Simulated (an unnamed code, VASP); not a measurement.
## Two plane-wave programs on ScAl3

```
CELL_PARAMETERS angstrom
4.19703 0.00000 0.00000
0.00000 4.19703 0.00000
0.00000 0.00000 4.19703
ATOMIC_POSITIONS crystal
Sc 0.00000 0.00000 0.00000
Al 0.50000 0.00000 0.50000
Al 0.00000 0.50000 0.50000
Al 0.50000 0.50000 0.00000
```

Alike in both runs: task single point; functional PBE; k mesh 10 × 10 × 10; occupations gaussian, width 0.1 eV; no spin polarisation.

```csv
,VASP,unnamed code
version,VASP 6.6.1,unnamed code
potentials or method,"VASP PAW PBE potentials, release 64 (Sc_sv, Al)","scalar-relativistic, plane waves, PAW"
plane-wave cutoff (eV),520,420
valence electrons in the cell,20,20
```

|  | VASP | unnamed code | unnamed code less VASP |
| --- | --- | --- | --- |
| gap on the k mesh at the Fermi level (eV) | none | none | - |
| pressure (GPa) | -5.0 | -5.0 | 0.00 |

A gap of «none» marks a metal or a gap that the smearing closes.
